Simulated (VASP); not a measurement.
# Ga (C2/c) in VASP: notebook

Ga is run at these levels: LDA; tasks: single point.

Program: VASP 6.6.1. These are calculated values, not measurements. Logs are shortened: lines on timing, memory, paths and dates and some standing lists are left out, and cuts for length are marked.

## (1) The cell of the first run

The structure is monoclinic, space group C2/c (No. 15). Conventional cell: a = 2.683 Å, b = 7.826 Å, c = 3.295 Å, α = 90.00°, β = 90.68°, γ = 90.00°. Ga (site symmetry 2) has 10 Ga at 2.66 to 3.29 Å within 3.5 Å.

## (2) Single point, LDA

INCAR reads:

```
PREC = Accurate
ENCUT = 520
EDIFF = 1E-6
ISMEAR = -1
SIGMA = 0.1
LREAL = False
LASPH = True
NELM = 100
ALGO = Normal
ISIF = 2
LWAVE = False
LCHARG = True
LVHAR = True
NBANDS = 20
KPAR = 4
```

KPOINTS reads:

```
regular mesh
0
Gamma
  25 25 16
```

POSCAR reads:

```
Ga
1.0
   -2.9459815191      2.5876748077      1.3171732077
    2.5876748077     -2.9459815191      1.3171732077
    2.6405262906      2.6405262906     -1.9734126058
Ga
2
Direct
    0.9916734366      0.0083265634      0.0000000000
    0.7583265634      0.2416734366      0.5000000000
```

Potentials or basis: VASP PAW LDA potentials, release 64 (Ga_d).

Run with:

```sh
$ cat potpaw_LDA.64/Ga_d/POTCAR > POTCAR
$ mpirun -np 4 vasp_std > vasp.out
```

OUTCAR:

```text
PREC = Accurate
   ENCUT = 520
   EDIFF = 1E-6
   ISMEAR = -1
   LREAL = False
   LASPH = True
   NELM = 100
   ISIF = 2

 ion  position               nearest neighbor table
   1  0.992  0.008  0.000-   2 2.66   2 2.66   2 2.79   2 2.79   2 2.81   2 2.81
   2  0.758  0.242  0.500-   1 2.66   1 2.66   1 2.79   1 2.79   1 2.81   1 2.81

  Warning from LATTYP: Got some problem with cell dimensions!
  Tried to take original basis but could not verify dimensions!
  LATTYP: Found a base centered monoclinic cell.
 ALAT       =     2.6826383348
 B/A-ratio  =     2.9171922750
 C/A-ratio  =     1.2280908620
 COS(beta)  =    -0.0119551080

  Lattice vectors:

 A1 = (   2.9459815191,  -2.5876748077,  -1.3171732077)
 A2 = (  -2.5876748077,   2.9459815191,  -1.3171732077)
 A3 = (   2.2822195792,   2.2822195792,   0.6609338096)

Analysis of symmetry for initial positions (statically):
=====================================================================
 Subroutine PRICEL returns:
 Original cell was already a primitive cell.

 Routine SETGRP: Setting up the symmetry group for a
 base centered monoclinic supercell.

 Subroutine GETGRP returns: Found  4 space group operations
 (whereof  2 operations were pure point group operations)
 out of a pool of  4 trial point group operations.

The static configuration has the point symmetry C_2 .
 The point group associated with its full space group is C_2h.

Analysis of symmetry for dynamics (positions and initial velocities):
=====================================================================
 Subroutine PRICEL returns:
 Original cell was already a primitive cell.

 Routine SETGRP: Setting up the symmetry group for a
 base centered monoclinic supercell.

 Subroutine GETGRP returns: Found  4 space group operations
 (whereof  2 operations were pure point group operations)
 out of a pool of  4 trial point group operations.

The dynamic configuration has the point symmetry C_2 .
 The point group associated with its full space group is C_2h.

 Subroutine INISYM returns: Found  4 space group operations
 (whereof  2 operations are pure point group operations),
 and found     1 'primitive' translations

----------------------------------------------------------------------------------------

                                     Primitive cell

  volume of cell :      34.5797

  direct lattice vectors                    reciprocal lattice vectors
    -2.945981519  2.587674808  1.317173208     0.067542758  0.248255101  0.422553574
     2.587674808 -2.945981519  1.317173208     0.248255101  0.067542758  0.422553574
     2.640526291  2.640526291 -1.973412606     0.210782316  0.210782316  0.057338487

  length of vectors
     4.136401006  4.136401006  4.223637709     0.494716224  0.494716224  0.303555714

  position of ions in fractional coordinates (direct lattice)
     0.991673437  0.008326563  0.000000000
     0.758326563  0.241673437  0.500000000

  ion indices of the primitive-cell ions
   primitive index   ion index
                 1           1
                 2           2

----------------------------------------------------------------------------------------

 KPOINTS: regular mesh

Automatic generation of k-mesh.
 Grid dimensions read from file:
 generate k-points for:   25   25   16

 Generating k-lattice:

  Cartesian coordinates                     Fractional coordinates (reciprocal lattice)
     0.002701710  0.009930204  0.016902143     0.040000000  0.000000000  0.000000000
     0.009930204  0.002701710  0.016902143     0.000000000  0.040000000  0.000000000
     0.013173895  0.013173895  0.003583655     0.000000000  0.000000000  0.062500000

  Length of vectors
     0.019788649  0.019788649  0.018972232

  Shift w.r.t. Gamma in fractional coordinates (k-lattice)
     0.000000000  0.000000000  0.000000000

 Subroutine IBZKPT returns following result:
 ===========================================

 Found   2613 irreducible k-points:

 Following reciprocal coordinates:
            Coordinates               Weight
  0.000000  0.000000  0.000000      1.000000
  0.040000  0.000000  0.000000      4.000000
  0.080000  0.000000  0.000000      4.000000
  0.120000  0.000000 -0.000000      4.000000
  0.160000  0.000000  0.000000      4.000000
  0.200000  0.000000 -0.000000      4.000000
[... 16 lines left out ...]
  0.400000  0.040000 -0.000000      4.000000
  0.440000  0.040000 -0.000000      4.000000
 [... further k-points ...]
   k-points           NKPTS =   2613   k-points in BZ     NKDIM =   2613   number of bands    NBANDS=     20
   number of dos      NEDOS =    301   number of ions     NIONS =      2
   total plane-waves  NPLWV =  32768
   dimension x,y,z NGX =    32 NGY =   32 NGZ =   32
   dimension x,y,z NGXF=    64 NGYF=   64 NGZF=   64
   ions per type =               2
   NGX,Y,Z   is equivalent  to a cutoff of  12.86, 12.86, 12.60 a.u.
   NGXF,Y,Z  is equivalent  to a cutoff of  25.72, 25.72, 25.19 a.u.
 SYSTEM =  unknown system
   PREC   = accura    normal or accurate (medium, high low for compatibility)
   ISTART =      0    job   : 0-new  1-cont  2-samecut
   ICHARG =      2    charge: 1-file 2-atom 10-const
   ISPIN  =      1    spin polarized calculation?
   LNONCOLLINEAR =      F non collinear calculations
   LSORBIT =      F    spin-orbit coupling
   LASPH  =      T    aspherical Exc in radial PAW
   ENCUT  =  520.0 eV  38.22 Ry    6.18 a.u.   7.69  7.69  7.85*2*pi/ulx,y,z
   NELM   =    100;   NELMIN=  2; NELMDL= -5     # of ELM steps
   EDIFF  = 0.1E-05   stopping-criterion for ELM
   LREAL  =      F    real-space projection
   EDIFFG = 0.1E-04   stopping-criterion for IOM
   NSW    =      0    number of steps for IOM
   IBRION =     -1    ionic relax: 0-MD 1-quasi-New 2-CG
   NFREE  =      0    steps in history (QN), initial steepest desc. (CG)
   ISIF   =      2    stress and relaxation
   ISYM   =      2    0-nonsym 1-usesym 2-fastsym
   POTIM  = 0.5000    time-step for ionic-motion
   TEBEG  =    0.0;   TEEND  =   0.0 temperature during run
   PSTRESS=    0.0 pullay stress
   NELECT =      26.0000    total number of electrons
   NUPDOWN=      -1.0000    fix difference up-down
   EMIN   =  10.00;   EMAX   =-10.00  energy-range for DOS
   EFERMI =   0.00;   METHOD = LEGACY
   ISMEAR =    -1;   SIGMA  =   0.10  broadening in eV -4-tet -1-fermi 0-gaus
   EFERMI_NEDOS =   21; number of points for ismear=-14 and -15
   IALGO  =     38    algorithm
   IMIX   =      4    mixing-type and parameters
     AMIX     =   0.40;   BMIX     =  1.00
     AMIX_MAG =   1.60;   BMIX_MAG =  1.00
  volume/ion in A,a.u.               =      17.29       116.68
  Fermi-wavevector in a.u.,A,eV,Ry     =   1.488649  2.813139 30.151543  2.216076
  Thomas-Fermi vector in A             =   2.601657
   LORBIT       =      0    0 simple, 1 ext, 2 COOP (PROOUT), +10 PAW based schemes
   GGA     = CA    functional components
   LHFCALC =     F    Hartree Fock is set to
   AEXX    =    0.0000 exact exchange contribution
   IVDW    =     0    specifies the selected vdW correction
   LEPSILON=     F    determine dielectric tensor
   LRPA    =     F    only Hartree local field effects (RPA)
 non-spin polarized calculation
  energy-cutoff  :      520.00
  volume of cell :       34.58
 maximum number of plane-waves:       949
   NGX = 15   NGY = 15   NGZ = 15

 number of electron      25.9999998 magnetization

 Free energy of the ion-electron system (eV)
  ---------------------------------------------------
  ext. energy  EPLUGINS =         0.00000000
  ---------------------------------------------------
  free energy    TOTEN  =        -7.17731823 eV

  energy without entropy =       -7.15515617  energy(sigma->0) =       -7.16623720

 E-fermi :   6.1064     XC(G=0): -11.7313

 val. band max:        6.1053943177   @ k =  -0.0800  -0.1600   0.1875
 cond. band min:       6.1066371215   @ k =   0.3600   0.3600   0.1250
 fundamental gap:      0.0012428037
 Fermi energy:         6.1064471206

 k-point     1 :       0.0000    0.0000    0.0000
  band No.  band energies     occupation
      1      -9.2797      2.00000
      2      -9.2755      2.00000
      3      -9.2265      2.00000
      4      -9.2187      2.00000
      5      -8.8768      2.00000
      6      -8.8764      2.00000
[... 12 lines left out ...]
     19      17.3916      0.00000
     20      19.9573      0.00000

 k-point     2 :       0.0400    0.0000    0.0000
  band No.  band energies     occupation
      1      -9.2817      2.00000
      2      -9.2668      2.00000
      3      -9.2226      2.00000
      4      -9.2074      2.00000
      5      -8.8877      2.00000
      6      -8.8812      2.00000
[... 12 lines left out ...]
     19      17.0419      0.00000
     20      20.3093      0.00000

 k-point     3 :       0.0800    0.0000    0.0000
  band No.  band energies     occupation
      1      -9.2793      2.00000
      2      -9.2481      2.00000
      3      -9.2082      2.00000
      4      -9.1788      2.00000
      5      -8.9147      2.00000
      6      -8.8948      2.00000
[... 12 lines left out ...]
     19      16.7848      0.00000
     20      21.1860      0.00000

 k-point     4 :       0.1200    0.0000   -0.0000
  band No.  band energies     occupation
      1      -9.2714      2.00000
      2      -9.2205      2.00000
      3      -9.1846      2.00000
      4      -9.1376      2.00000
      5      -8.9514      2.00000
      6      -8.9159      2.00000
[... 429 lines left out ...]
 k-point    23 :       0.4000    0.0400   -0.0000
  band No.  band energies     occupation
      1      -9.2491      2.00000
      2      -9.2123      2.00000
      3      -9.1644      2.00000
      4      -9.1232      2.00000
      5      -8.9415      2.00000
      6      -8.9022      2.00000
[... 12 lines left out ...]
     19      15.7496      0.00000
     20      17.2974      0.00000

 k-point    24 :       0.4400    0.0400   -0.0000
  band No.  band energies     occupation
      1      -9.2373      2.00000
      2      -9.2234      2.00000
      3      -9.1660      2.00000
      4      -9.1549      2.00000
      5      -8.9227      2.00000
      6      -8.9069      2.00000
[... 12 lines left out ...]
     19      17.1281      0.00000
     20      17.7060      0.00000

 [... further k-points ...]

------------------------ aborting loop because EDIFF is reached ----------------------------------------

  FORCE on cell =-STRESS in cart. coord.  units (eV):
  Direction    XX          YY          ZZ          XY          YZ          ZX
  --------------------------------------------------------------------------------------
  -------------------------------------------------------------------------------------
  Total        0.0076858      0.0076858      0.1513975     -0.0122898     -0.0163855     -0.0163855
  in kB        0.3561044      0.3561044      7.0146870     -0.5694237     -0.7591877     -0.7591873
  external PRESSURE =       2.5756319 kB  Pullay stress =       0.0000000 kB

 VOLUME and BASIS-vectors are now :
 -----------------------------------------------------------------------------
  energy-cutoff  :      520.00
  volume of cell :       34.58
      direct lattice vectors                 reciprocal lattice vectors
    -2.945981519  2.587674808  1.317173208     0.067542758  0.248255101  0.422553574
     2.587674808 -2.945981519  1.317173208     0.248255101  0.067542758  0.422553574
     2.640526291  2.640526291 -1.973412606     0.210782316  0.210782316  0.057338487

 POSITION                                       TOTAL-FORCE (eV/Angst)
 -----------------------------------------------------------------------------------
     -2.89991      2.54160      1.31717        -0.001733      0.001733      0.000000
     -0.28838      2.57060      0.33047         0.001733     -0.001733     -0.000000
 -----------------------------------------------------------------------------------
    total drift:                               -0.000000     -0.000000     -0.000000

  FREE ENERGIE OF THE ION-ELECTRON SYSTEM (eV)
  ---------------------------------------------------
  free  energy   TOTEN  =        -7.1773182293 eV

  energy  without entropy=       -7.1551561657  energy(sigma->0) =       -7.16623720
```

Run time: 6 min. Hardware: 4 MPI ranks of Intel Xeon Platinum 8259CL at 2.50GHz (Skylake/Cascade Lake), shared host; peak memory 1.3 GiB.

Results:

| Property | Result |
| --- | --- |
| Free energy | -7.1773 eV |
| Pressure | 0.3 GPa |
| Band gap on the k mesh | zero (bands 13 and 14 overlap by 8.68 eV) |

Forces in eV/Å, atoms in the order of the input:
```
Ga  -0.002  0.002  0.000
Ga   0.002 -0.002  0.000
```

Stress tensor (GPa, compression positive):
```
 0.04 -0.06 -0.08
-0.06  0.04 -0.08
-0.08 -0.08  0.70
```

(Part 1 of 3 ends here.)
